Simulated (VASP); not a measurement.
# BAs (F-43m) in VASP: single point with r2SCAN

Aim: the single point of BAs with r2SCAN.

Everything below comes from runs of VASP 6.6.1. Logs are shortened: lines on timing, memory, paths and dates and some standing lists are left out, and cuts for length are marked.

## (1) The cell of the first run

It takes space group F-43m (No. 216, cubic). Conventional cell: a = 4.832 Å, b = 4.832 Å, c = 4.832 Å, α = 90.00°, β = 90.00°, γ = 90.00°. Within 2.8 Å of As (site symmetry -43m) lie 4 B at 2.09 Å. Within 2.8 Å of B (site symmetry -43m) lie 4 As at 2.09 Å.

## (2) Single point, r2SCAN

POSCAR reads:

```
BAs
1.0
    0.0000000000      2.4161350000      2.4161350000
    2.4161350000      0.0000000000      2.4161350000
    2.4161350000      2.4161350000      0.0000000000
As B
1 1
Direct
    0.2500000000      0.2500000000      0.2500000000
    0.0000000000      0.0000000000      0.0000000000
```

INCAR.step1 reads:

```
PREC     = Accurate       # precision mode
ENCUT    = 550            # plane-wave cutoff, eV
ISMEAR   = 1              # smearing method
SIGMA    = 0.0524         # smearing width, eV
LREAL    = False          # projectors in reciprocal space
LASPH    = True           # aspherical terms in the spheres
NELM     = 120            # most SCF steps
NBANDS   = 11             # bands
GGA      = PE             # functional
ALGO     = Normal         # electronic algorithm
EDIFF    = 1E-5           # SCF threshold, eV
LWAVE    = True           # write WAVECAR
LCHARG   = False          # write CHGCAR
GGA_COMPAT= False
```

INCAR.step2 reads:

```
PREC     = Accurate       # precision mode
ENCUT    = 550            # plane-wave cutoff, eV
EDIFF    = 1E-6           # SCF threshold, eV
ISMEAR   = 1              # smearing method
SIGMA    = 0.0524         # smearing width, eV
LREAL    = False          # projectors in reciprocal space
LASPH    = True           # aspherical terms in the spheres
NELM     = 120            # most SCF steps
ALGO     = Normal         # electronic algorithm
ISIF     = 2              # what is computed and relaxed
LWAVE    = False          # write WAVECAR
LCHARG   = False          # write CHGCAR
METAGGA  = R2SCAN         # meta-GGA
LMIXTAU  = True         
NBANDS   = 11             # bands
ISTART   = 1            
GGA_COMPAT= False
```

KPOINTS reads:

```
Automatic mesh
0
Gamma
  9 9 9
```

Potentials or basis: VASP PAW PBE potentials, release 64 (As, B).

Run with:

```
$ cat potpaw_PBE.64/As/POTCAR potpaw_PBE.64/B/POTCAR > POTCAR
$ cp INCAR.step1 INCAR
$ mpirun -np 1 vasp_std > vasp.out
$ cp INCAR.step2 INCAR
$ mpirun -np 1 vasp_std > vasp.out
```

OUTCAR:

```text
PREC = Accurate
   ENCUT = 550
   EDIFF = 1E-6
   ISMEAR = 1
   LREAL = False
   LASPH = True
   NELM = 120
   ISIF = 2
   METAGGA = R2SCAN
   ISTART = 1

 ion  position               nearest neighbor table
   1  0.250  0.250  0.250-   2 2.09   2 2.09   2 2.09   2 2.09
   2  0.000  0.000  0.000-   1 2.09   1 2.09   1 2.09   1 2.09

  LATTYP: Found a face centered cubic cell.
 ALAT       =     4.8322700000

  Lattice vectors:

 A1 = (   0.0000000000,   2.4161350000,   2.4161350000)
 A2 = (   2.4161350000,   0.0000000000,   2.4161350000)
 A3 = (   2.4161350000,   2.4161350000,   0.0000000000)

Analysis of symmetry for initial positions (statically):
=====================================================================
 Subroutine PRICEL returns:
 Original cell was already a primitive cell.

 Routine SETGRP: Setting up the symmetry group for a
 face centered cubic supercell.

 Subroutine GETGRP returns: Found 24 space group operations
 (whereof 24 operations were pure point group operations)
 out of a pool of 48 trial point group operations.

The static configuration has the point symmetry T_d .

Analysis of symmetry for dynamics (positions and initial velocities):
=====================================================================
 Subroutine PRICEL returns:
 Original cell was already a primitive cell.

 Routine SETGRP: Setting up the symmetry group for a
 face centered cubic supercell.

 Subroutine GETGRP returns: Found 24 space group operations
 (whereof 24 operations were pure point group operations)
 out of a pool of 48 trial point group operations.

The dynamic configuration has the point symmetry T_d .

 Subroutine INISYM returns: Found 24 space group operations
 (whereof 24 operations are pure point group operations),
 and found     1 'primitive' translations

----------------------------------------------------------------------------------------

                                     Primitive cell

  volume of cell :      28.2094

  direct lattice vectors                    reciprocal lattice vectors
     0.000000000  2.416135000  2.416135000    -0.206942079  0.206942079  0.206942079
     2.416135000  0.000000000  2.416135000     0.206942079 -0.206942079  0.206942079
     2.416135000  2.416135000  0.000000000     0.206942079  0.206942079 -0.206942079

  length of vectors
     3.416930886  3.416930886  3.416930886     0.358434195  0.358434195  0.358434195

  position of ions in fractional coordinates (direct lattice)
     0.250000000  0.250000000  0.250000000
     0.000000000  0.000000000  0.000000000

  ion indices of the primitive-cell ions
   primitive index   ion index
                 1           1
                 2           2

----------------------------------------------------------------------------------------

 KPOINTS: Automatic mesh

Automatic generation of k-mesh.
 Grid dimensions read from file:
 generate k-points for:    9    9    9

 Generating k-lattice:

  Cartesian coordinates                     Fractional coordinates (reciprocal lattice)
    -0.022993564  0.022993564  0.022993564     0.111111111  0.000000000  0.000000000
     0.022993564 -0.022993564  0.022993564     0.000000000  0.111111111  0.000000000
     0.022993564  0.022993564 -0.022993564     0.000000000  0.000000000  0.111111111

  Length of vectors
     0.039826022  0.039826022  0.039826022

  Shift w.r.t. Gamma in fractional coordinates (k-lattice)
     0.000000000  0.000000000  0.000000000

 Subroutine IBZKPT returns following result:
 ===========================================

 Found     35 irreducible k-points:

 Following reciprocal coordinates:
            Coordinates               Weight
  0.000000  0.000000  0.000000      1.000000
  0.111111  0.000000  0.000000      8.000000
  0.222222  0.000000  0.000000      8.000000
  0.333333  0.000000  0.000000      8.000000
  0.444444  0.000000  0.000000      8.000000
  0.111111  0.111111  0.000000      6.000000
[... 16 lines left out ...]
 -0.333333  0.333333  0.000000     12.000000
  0.444444  0.444444  0.000000      6.000000
 [... further k-points ...]
   k-points           NKPTS =     35   k-points in BZ     NKDIM =     35   number of bands    NBANDS=     11
   number of dos      NEDOS =    301   number of ions     NIONS =      2
   total plane-waves  NPLWV =  21952
   dimension x,y,z NGX =    28 NGY =   28 NGZ =   28
   dimension x,y,z NGXF=    56 NGYF=   56 NGZF=   56
   ions per type =               1   1
   NGX,Y,Z   is equivalent  to a cutoff of  13.62, 13.62, 13.62 a.u.
   NGXF,Y,Z  is equivalent  to a cutoff of  27.25, 27.25, 27.25 a.u.
 SYSTEM =  unknown system
   PREC   = accura    normal or accurate (medium, high low for compatibility)
   ISTART =      1    job   : 0-new  1-cont  2-samecut
   ICHARG =      0    charge: 1-file 2-atom 10-const
   ISPIN  =      1    spin polarized calculation?
   LNONCOLLINEAR =      F non collinear calculations
   LSORBIT =      F    spin-orbit coupling
   LASPH  =      T    aspherical Exc in radial PAW
   ENCUT  =  550.0 eV  40.42 Ry    6.36 a.u.   6.53  6.53  6.53*2*pi/ulx,y,z
   NELM   =    120;   NELMIN=  2; NELMDL=  0     # of ELM steps
   EDIFF  = 0.1E-05   stopping-criterion for ELM
   LREAL  =      F    real-space projection
   EDIFFG = 0.1E-04   stopping-criterion for IOM
   NSW    =      0    number of steps for IOM
   IBRION =     -1    ionic relax: 0-MD 1-quasi-New 2-CG
   NFREE  =      0    steps in history (QN), initial steepest desc. (CG)
   ISIF   =      2    stress and relaxation
   ISYM   =      2    0-nonsym 1-usesym 2-fastsym
   POTIM  = 0.5000    time-step for ionic-motion
   TEBEG  =    0.0;   TEEND  =   0.0 temperature during run
   PSTRESS=    0.0 pullay stress
   NELECT =       8.0000    total number of electrons
   NUPDOWN=      -1.0000    fix difference up-down
   EMIN   =  10.00;   EMAX   =-10.00  energy-range for DOS
   EFERMI =   0.00;   METHOD = LEGACY
   ISMEAR =     1;   SIGMA  =   0.05  broadening in eV -4-tet -1-fermi 0-gaus
   EFERMI_NEDOS =   21; number of points for ismear=-14 and -15
   IALGO  =     38    algorithm
   IMIX   =      4    mixing-type and parameters
     AMIX     =   0.40;   BMIX     =  1.00
     AMIX_MAG =   1.60;   BMIX_MAG =  1.00
  volume/ion in A,a.u.               =      14.10        95.18
  Fermi-wavevector in a.u.,A,eV,Ry     =   1.075574  2.032540 15.740028  1.156859
  Thomas-Fermi vector in A             =   2.211434
   LORBIT       =      0    0 simple, 1 ext, 2 COOP (PROOUT), +10 PAW based schemes
   METAGGA = R2SCAN    functional components
   LHFCALC =     F    Hartree Fock is set to
   AEXX    =    0.0000 exact exchange contribution
   IVDW    =     0    specifies the selected vdW correction
   LEPSILON=     F    determine dielectric tensor
   LRPA    =     F    only Hartree local field effects (RPA)
 non-spin polarized calculation
 Methfessel and Paxton  Order N= 1 SIGMA  =   0.05
  energy-cutoff  :      550.00
  volume of cell :       28.21
 maximum number of plane-waves:       869
 NGX is ok and might be reduce to    28

 number of electron       8.0000000 magnetization

 Free energy of the ion-electron system (eV)
  ---------------------------------------------------
  ext. energy  EPLUGINS =         0.00000000
  ---------------------------------------------------
  free energy    TOTEN  =       -22.24663820 eV

  energy without entropy =      -22.24665071  energy(sigma->0) =      -22.24664237

 E-fermi :   5.6872     XC(G=0): -10.9775

 val. band max:        5.6430842017   @ k =   0.0000   0.0000   0.0000
 cond. band min:       7.1089794703   @ k =   0.4444   0.4444   0.0000
 fundamental gap:      1.4658952687
 Fermi energy:         5.6871987238

 k-point     1 :       0.0000    0.0000    0.0000
  band No.  band energies     occupation
      1     -10.1915      2.00000
      2       5.6431      2.00000
      3       5.6431      2.00000
      4       5.6431      2.00000
      5       9.0505      0.00000
      6       9.0505      0.00000
      7       9.0505      0.00000
      8      10.3380      0.00000
      9      15.8365      0.00000
     10      18.9498      0.00000
     11      18.9498      0.00000

 k-point     2 :       0.1111    0.0000    0.0000
  band No.  band energies     occupation
      1      -9.9853      2.00000
      2       3.9382      2.00000
      3       5.2735      2.00000
      4       5.2735      2.00000
      5       9.1956      0.00000
      6       9.5396      0.00000
      7       9.5396      0.00000
      8      11.4869      0.00000
      9      16.5985      0.00000
     10      17.8483      0.00000
     11      17.8483      0.00000

 k-point     3 :       0.2222    0.0000    0.0000
  band No.  band energies     occupation
      1      -9.3811      2.00000
      2       1.2256      2.00000
      3       4.6149      2.00000
      4       4.6149      2.00000
      5       8.9006      0.00000
      6      10.3429      0.00000
      7      10.3429      0.00000
      8      13.4797      0.00000
      9      17.2523      0.00000
     10      17.2523      0.00000
     11      17.5178      0.00000

 k-point     4 :       0.3333    0.0000    0.0000
  band No.  band energies     occupation
      1      -8.4474      2.00000
      2      -1.2739      2.00000
      3       4.0836      2.00000
      4       4.0836      2.00000
      5       8.5975      0.00000
      6      10.6886      0.00000
      7      10.6886      0.00000
      8      14.8633      0.00000
      9      17.6815      0.00000
     10      18.1411      0.00000
     11      18.1411      0.00000
[... 239 lines left out ...]
 k-point    22 :      -0.4444    0.3333    0.0000
  band No.  band energies     occupation
      1      -6.1786      2.00000
      2      -2.7185      2.00000
      3       0.0292      2.00000
      4       2.0267      2.00000
      5       7.8824      0.00000
      6      10.9317      0.00000
      7      15.2284      0.00000
      8      15.2662      0.00000
      9      17.7240      0.00000
     10      20.4106      0.00000
     11      22.7716      0.00000

 k-point    23 :      -0.3333    0.3333    0.0000
  band No.  band energies     occupation
      1      -6.3171      2.00000
      2      -2.5389      2.00000
      3      -0.4669      2.00000
      4       2.5248      2.00000
      5       8.3789      0.00000
      6      13.3309      0.00000
      7      14.0807      0.00000
      8      15.2373      0.00000
      9      15.5486      0.00000
     10      18.2441      0.00000
     11      23.1488      0.00000

 k-point    24 :       0.4444    0.4444    0.0000
  band No.  band energies     occupation
      1      -6.2932      2.00000
      2      -2.7580      2.00000
      3       1.5543      2.00000
      4       1.5543      2.00000
      5       7.1090      0.00000
      6       7.7327      0.00000
      7      17.1101      0.00000
      8      17.1101      0.00000
      9      18.9892      0.00000
     10      23.2450      0.00000
     11      23.7374      0.00000

 [... further k-points ...]

------------------------ aborting loop because EDIFF is reached ----------------------------------------

  FORCE on cell =-STRESS in cart. coord.  units (eV):
  Direction    XX          YY          ZZ          XY          YZ          ZX
  --------------------------------------------------------------------------------------
  -------------------------------------------------------------------------------------
  Total       -0.6738310     -0.6738310     -0.6738310      0.0000000      0.0000000      0.0000000
  in kB      -38.2708407    -38.2708407    -38.2708407      0.0000000      0.0000000      0.0000000
  external PRESSURE =     -38.2708407 kB  Pullay stress =       0.0000000 kB

 VOLUME and BASIS-vectors are now :
 -----------------------------------------------------------------------------
  energy-cutoff  :      550.00
  volume of cell :       28.21
      direct lattice vectors                 reciprocal lattice vectors
     0.000000000  2.416135000  2.416135000    -0.206942079  0.206942079  0.206942079
     2.416135000  0.000000000  2.416135000     0.206942079 -0.206942079  0.206942079
     2.416135000  2.416135000  0.000000000     0.206942079  0.206942079 -0.206942079

 POSITION                                       TOTAL-FORCE (eV/Angst)
 -----------------------------------------------------------------------------------
      1.20807      1.20807      1.20807        -0.000000     -0.000000     -0.000000
      0.00000      0.00000      0.00000         0.000000      0.000000      0.000000
 -----------------------------------------------------------------------------------
    total drift:                               -0.000000     -0.000000     -0.000000

  FREE ENERGIE OF THE ION-ELECTRON SYSTEM (eV)
  ---------------------------------------------------
  free  energy   TOTEN  =       -22.2466382025 eV

  energy  without entropy=      -22.2466507050  energy(sigma->0) =      -22.24664237
```

It took 66 s on 1 thread of Intel Xeon 8481C, shared host; peak memory 0.16 GiB.

Results:

* Free energy: -22.2466 eV
* Pressure: -3.8 GPa
* Band gap on the k mesh: 1.47 eV (least direct gap 3.41 eV)

Caveat: the cell stands under tension; the PAW data sets were made with another functional, which shifts forces and pressure a little; an odd mesh through Γ misses points on the zone boundary, where band edges can lie.
